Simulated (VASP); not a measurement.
# AlGa (F-43m) in VASP: single point with r2SCAN

Aim: the single point of AlGa with r2SCAN.

Everything below comes from runs of VASP 6.6.1. Logs are shortened: lines on timing, memory, paths and dates and some standing lists are left out, and cuts for length are marked.

### 1 The cell of the first run

It takes space group F-43m (No. 216, cubic). Conventional cell: a = 5.471 Å, b = 5.471 Å, c = 5.471 Å, α = 90.00°, β = 90.00°, γ = 90.00°. Within 3.1 Å of Al (site symmetry -43m) lie 4 Ga at 2.37 Å. Ga (site symmetry -43m) has 4 Al at 2.37 Å within 3.1 Å.

### 2 Single point, r2SCAN

The input, POSCAR:

```
AlGa
1.0
    0.0000000000      2.7352960000      2.7352960000
    2.7352960000      0.0000000000      2.7352960000
    2.7352960000      2.7352960000      0.0000000000
Al Ga
1 1
Direct
    0.0000000000      0.0000000000      0.0000000000
    0.2500000000      0.2500000000      0.2500000000
```

The input, INCAR.step1:

```
SYSTEM = AlGa
PREC     = Accurate       ! precision mode
ENCUT    = 550            ! plane-wave cutoff, eV
ISMEAR   = -1             ! smearing method
SIGMA    = 0.1            ! smearing width, eV
LREAL    = .False.        ! projectors in reciprocal space
LASPH    = .True.         ! aspherical terms in the spheres
NELM     = 120            ! most SCF steps
NBANDS   = 15             ! bands
GGA      = PE             ! functional
ALGO     = Normal         ! electronic algorithm
EDIFF    = 1E-5           ! SCF threshold, eV
LWAVE    = .True.         ! write WAVECAR
LCHARG   = .False.        ! write CHGCAR
GGA_COMPAT= .False.
```

The input, INCAR.step2:

```
SYSTEM = AlGa
PREC     = Accurate       ! precision mode
ENCUT    = 550            ! plane-wave cutoff, eV
EDIFF    = 1E-6           ! SCF threshold, eV
ISMEAR   = -1             ! smearing method
SIGMA    = 0.1            ! smearing width, eV
LREAL    = .False.        ! projectors in reciprocal space
LASPH    = .True.         ! aspherical terms in the spheres
NELM     = 120            ! most SCF steps
ALGO     = Normal         ! electronic algorithm
ISIF     = 2              ! what is computed and relaxed
LWAVE    = .False.        ! write WAVECAR
LCHARG   = .False.        ! write CHGCAR
METAGGA  = R2SCAN         ! meta-GGA
LMIXTAU  = .True.       
NBANDS   = 15             ! bands
ISTART   = 1            
GGA_COMPAT= .False.
```

The input, KPOINTS:

```
Automatic mesh
0
Gamma
  11 11 11
  0 0 0
```

Potentials or basis: VASP PAW PBE potentials, release 64 (Al, Ga_d).

On the command line:

```
> cat potpaw_PBE.64/Al/POTCAR potpaw_PBE.64/Ga_d/POTCAR > POTCAR
> cp INCAR.step1 INCAR
> mpirun -np 1 vasp_std > vasp.out
> cp INCAR.step2 INCAR
> mpirun -np 1 vasp_std > vasp.out
```

OUTCAR:

```text
SYSTEM = AlGa
   PREC = Accurate
   ENCUT = 550
   EDIFF = 1E-6
   ISMEAR = -1
   LREAL = .False.
   LASPH = .True.
   NELM = 120
   ISIF = 2
   METAGGA = R2SCAN
   ISTART = 1

 ion  position               nearest neighbor table
   1  0.000  0.000  0.000-   2 2.37   2 2.37   2 2.37   2 2.37
   2  0.250  0.250  0.250-   1 2.37   1 2.37   1 2.37   1 2.37

  LATTYP: Found a face centered cubic cell.
 ALAT       =     5.4705920000

  Lattice vectors:

 A1 = (   0.0000000000,   2.7352960000,   2.7352960000)
 A2 = (   2.7352960000,   0.0000000000,   2.7352960000)
 A3 = (   2.7352960000,   2.7352960000,   0.0000000000)

Analysis of symmetry for initial positions (statically):
=====================================================================
 Subroutine PRICEL returns:
 Original cell was already a primitive cell.

 Routine SETGRP: Setting up the symmetry group for a
 face centered cubic supercell.

 Subroutine GETGRP returns: Found 24 space group operations
 (whereof 24 operations were pure point group operations)
 out of a pool of 48 trial point group operations.

The static configuration has the point symmetry T_d .

Analysis of symmetry for dynamics (positions and initial velocities):
=====================================================================
 Subroutine PRICEL returns:
 Original cell was already a primitive cell.

 Routine SETGRP: Setting up the symmetry group for a
 face centered cubic supercell.

 Subroutine GETGRP returns: Found 24 space group operations
 (whereof 24 operations were pure point group operations)
 out of a pool of 48 trial point group operations.

The dynamic configuration has the point symmetry T_d .

 Subroutine INISYM returns: Found 24 space group operations
 (whereof 24 operations are pure point group operations),
 and found     1 'primitive' translations

----------------------------------------------------------------------------------------

                                     Primitive cell

  volume of cell :      40.9301

  direct lattice vectors                    reciprocal lattice vectors
     0.000000000  2.735296000  2.735296000    -0.182795573  0.182795573  0.182795573
     2.735296000  0.000000000  2.735296000     0.182795573 -0.182795573  0.182795573
     2.735296000  2.735296000  0.000000000     0.182795573  0.182795573 -0.182795573

  length of vectors
     3.868292700  3.868292700  3.868292700     0.316611220  0.316611220  0.316611220

  position of ions in fractional coordinates (direct lattice)
     0.000000000  0.000000000  0.000000000
     0.250000000  0.250000000  0.250000000

  ion indices of the primitive-cell ions
   primitive index   ion index
                 1           1
                 2           2

----------------------------------------------------------------------------------------

 KPOINTS: Automatic mesh

Automatic generation of k-mesh.
 Grid dimensions read from file:
 generate k-points for:   11   11   11

 Generating k-lattice:

  Cartesian coordinates                     Fractional coordinates (reciprocal lattice)
    -0.016617779  0.016617779  0.016617779     0.090909091  0.000000000  0.000000000
     0.016617779 -0.016617779  0.016617779     0.000000000  0.090909091  0.000000000
     0.016617779  0.016617779 -0.016617779     0.000000000  0.000000000  0.090909091

  Length of vectors
     0.028782838  0.028782838  0.028782838

  Shift w.r.t. Gamma in fractional coordinates (k-lattice)
     0.000000000  0.000000000  0.000000000

 Subroutine IBZKPT returns following result:
 ===========================================

 Found     56 irreducible k-points:

 Following reciprocal coordinates:
            Coordinates               Weight
  0.000000  0.000000  0.000000      1.000000
  0.090909  0.000000  0.000000      8.000000
  0.181818  0.000000  0.000000      8.000000
  0.272727  0.000000  0.000000      8.000000
  0.363636  0.000000  0.000000      8.000000
  0.454545  0.000000  0.000000      8.000000
[... 16 lines left out ...]
 -0.272727  0.181818  0.000000     24.000000
 -0.181818  0.181818  0.000000     12.000000
 [... further k-points ...]
   k-points           NKPTS =     56   k-points in BZ     NKDIM =     56   number of bands    NBANDS=     15
   number of dos      NEDOS =    301   number of ions     NIONS =      2
   total plane-waves  NPLWV =  27000
   dimension x,y,z NGX =    30 NGY =   30 NGZ =   30
   dimension x,y,z NGXF=    60 NGYF=   60 NGZF=   60
   ions per type =               1   1
   NGX,Y,Z   is equivalent  to a cutoff of  12.89, 12.89, 12.89 a.u.
   NGXF,Y,Z  is equivalent  to a cutoff of  25.79, 25.79, 25.79 a.u.
 SYSTEM =  AlGa
   PREC   = accura    normal or accurate (medium, high low for compatibility)
   ISTART =      1    job   : 0-new  1-cont  2-samecut
   ICHARG =      0    charge: 1-file 2-atom 10-const
   ISPIN  =      1    spin polarized calculation?
   LNONCOLLINEAR =      F non collinear calculations
   LSORBIT =      F    spin-orbit coupling
   LASPH  =      T    aspherical Exc in radial PAW
   ENCUT  =  550.0 eV  40.42 Ry    6.36 a.u.   7.40  7.40  7.40*2*pi/ulx,y,z
   NELM   =    120;   NELMIN=  2; NELMDL=  0     # of ELM steps
   EDIFF  = 0.1E-05   stopping-criterion for ELM
   LREAL  =      F    real-space projection
   EDIFFG = 0.1E-04   stopping-criterion for IOM
   NSW    =      0    number of steps for IOM
   IBRION =     -1    ionic relax: 0-MD 1-quasi-New 2-CG
   NFREE  =      0    steps in history (QN), initial steepest desc. (CG)
   ISIF   =      2    stress and relaxation
   ISYM   =      2    0-nonsym 1-usesym 2-fastsym
   POTIM  = 0.5000    time-step for ionic-motion
   TEBEG  =    0.0;   TEEND  =   0.0 temperature during run
   PSTRESS=    0.0 pullay stress
   NELECT =      16.0000    total number of electrons
   NUPDOWN=      -1.0000    fix difference up-down
   EMIN   =  10.00;   EMAX   =-10.00  energy-range for DOS
   EFERMI =   0.00;   METHOD = LEGACY
   ISMEAR =    -1;   SIGMA  =   0.10  broadening in eV -4-tet -1-fermi 0-gaus
   EFERMI_NEDOS =   21; number of points for ismear=-14 and -15
   IALGO  =     38    algorithm
   IMIX   =      4    mixing-type and parameters
     AMIX     =   0.40;   BMIX     =  1.00
     AMIX_MAG =   1.60;   BMIX_MAG =  1.00
  volume/ion in A,a.u.               =      20.47       138.11
  Fermi-wavevector in a.u.,A,eV,Ry     =   1.197017  2.262035 19.495120  1.432851
  Thomas-Fermi vector in A             =   2.332943
   LORBIT       =      0    0 simple, 1 ext, 2 COOP (PROOUT), +10 PAW based schemes
   METAGGA = R2SCAN    functional components
   LHFCALC =     F    Hartree Fock is set to
   AEXX    =    0.0000 exact exchange contribution
   IVDW    =     0    specifies the selected vdW correction
   LEPSILON=     F    determine dielectric tensor
   LRPA    =     F    only Hartree local field effects (RPA)
 non-spin polarized calculation
  energy-cutoff  :      550.00
  volume of cell :       40.93
 maximum number of plane-waves:      1243
 NGX is ok and might be reduce to    30

 number of electron      15.9999993 magnetization

 Free energy of the ion-electron system (eV)
  ---------------------------------------------------
  ext. energy  EPLUGINS =         0.00000000
  ---------------------------------------------------
  free energy    TOTEN  =       -16.83316469 eV

  energy without entropy =      -16.79460192  energy(sigma->0) =      -16.81388330

 E-fermi :   4.3966     XC(G=0): -10.4323

 val. band max:        4.3518106451   @ k =   0.1818   0.0000   0.0000
 cond. band min:       4.4078215265   @ k =  -0.4545   0.2727   0.0909
 fundamental gap:      0.0560108815
 Fermi energy:         4.3965533116

 k-point     1 :       0.0000    0.0000    0.0000
  band No.  band energies     occupation
      1     -10.7203      2.00000
      2     -10.7203      2.00000
      3     -10.7203      2.00000
      4     -10.6372      2.00000
      5     -10.6372      2.00000
      6      -5.9863      2.00000
      7       7.4491      0.00000
      8       7.4491      0.00000
      9       7.4491      0.00000
     10       9.9115      0.00000
     11       9.9115      0.00000
     12       9.9115      0.00000
     13      12.1100      0.00000
     14      14.8405      0.00000
     15      15.1703      0.00000

 k-point     2 :       0.0909    0.0000    0.0000
  band No.  band energies     occupation
      1     -10.7207      2.00000
      2     -10.7182      2.00000
      3     -10.7182      2.00000
      4     -10.6372      2.00000
      5     -10.6372      2.00000
      6      -5.8643      2.00000
      7       6.2926      0.00000
      8       7.2232      0.00000
      9       7.2232      0.00000
     10      10.1674      0.00000
     11      10.2212      0.00000
     12      10.2212      0.00000
     13      12.7783      0.00000
     14      14.6053      0.00000
     15      14.6053      0.00000

 k-point     3 :       0.1818    0.0000    0.0000
  band No.  band energies     occupation
      1     -10.7221      2.00000
      2     -10.7130      2.00000
      3     -10.7130      2.00000
      4     -10.6369      2.00000
      5     -10.6369      2.00000
      6      -5.5009      2.00000
      7       4.3518      1.22005
      8       6.7895      0.00000
      9       6.7895      0.00000
     10      10.0510      0.00000
     11      10.7382      0.00000
     12      10.7382      0.00000
     13      14.0763      0.00000
     14      14.0763      0.00000
     15      14.1389      0.00000
[... 343 lines left out ...]
 k-point    23 :      -0.2727    0.1818    0.0000
  band No.  band energies     occupation
      1     -10.7238      2.00000
      2     -10.7017      2.00000
      3     -10.6972      2.00000
      4     -10.6388      2.00000
      5     -10.6332      2.00000
      6      -3.9962      2.00000
      7       1.5336      2.00000
      8       3.4863      1.99978
      9       6.0706      0.00000
     10       9.8584      0.00000
     11      11.5029      0.00000
     12      12.0223      0.00000
     13      13.6249      0.00000
     14      14.1049      0.00000
     15      17.2824      0.00000

 k-point    24 :      -0.1818    0.1818    0.0000
  band No.  band energies     occupation
      1     -10.7238      2.00000
      2     -10.7041      2.00000
      3     -10.7039      2.00000
      4     -10.6406      2.00000
      5     -10.6326      2.00000
      6      -4.7093      2.00000
      7       2.9509      2.00000
      8       3.9872      1.96720
      9       6.6355      0.00000
     10      10.4801      0.00000
     11      11.0729      0.00000
     12      11.7465      0.00000
     13      12.9720      0.00000
     14      13.1622      0.00000
     15      17.4987      0.00000

 [... further k-points ...]

------------------------ aborting loop because EDIFF is reached ----------------------------------------

  FORCE on cell =-STRESS in cart. coord.  units (eV):
  Direction    XX          YY          ZZ          XY          YZ          ZX
  --------------------------------------------------------------------------------------
  -------------------------------------------------------------------------------------
  Total        3.5458443      3.5458443      3.5458443     -0.0000000      0.0000000     -0.0000000
  in kB      138.7992937    138.7992937    138.7992937     -0.0000000      0.0000000     -0.0000000
  external PRESSURE =     138.7992937 kB  Pullay stress =       0.0000000 kB

 VOLUME and BASIS-vectors are now :
 -----------------------------------------------------------------------------
  energy-cutoff  :      550.00
  volume of cell :       40.93
      direct lattice vectors                 reciprocal lattice vectors
     0.000000000  2.735296000  2.735296000    -0.182795573  0.182795573  0.182795573
     2.735296000  0.000000000  2.735296000     0.182795573 -0.182795573  0.182795573
     2.735296000  2.735296000  0.000000000     0.182795573  0.182795573 -0.182795573

 POSITION                                       TOTAL-FORCE (eV/Angst)
 -----------------------------------------------------------------------------------
      0.00000      0.00000      0.00000        -0.000000     -0.000000     -0.000000
      1.36765      1.36765      1.36765         0.000000      0.000000      0.000000
 -----------------------------------------------------------------------------------
    total drift:                                0.000001      0.000001      0.000001

  FREE ENERGIE OF THE ION-ELECTRON SYSTEM (eV)
  ---------------------------------------------------
  free  energy   TOTEN  =       -16.8331646857 eV

  energy  without entropy=      -16.7946019229  energy(sigma->0) =      -16.81388330
```

It took 2 min on 1 thread of Intel Xeon 8481C, shared host; peak memory 0.2 GiB.

What came out:

```
Free energy            : -16.8332 eV
Pressure               : 13.9 GPa
Band gap on the k mesh : zero (bands 8 and 9 overlap by 4.57 eV)
```

Levels at points of the mesh, in eV from the Fermi level:
```csv
k point,band 6,band 7,band 8,band 9,band 10,band 11
"(0.00, 0.00, 0.00)",-10.38,3.05,3.05,3.05,5.51,5.51
```

Caveat: the cell stands under pressure; the PAW data sets were made with another functional, which shifts forces and pressure a little.

The gap in the log of VASP goes by the Fermi energy; the results here count the filled bands.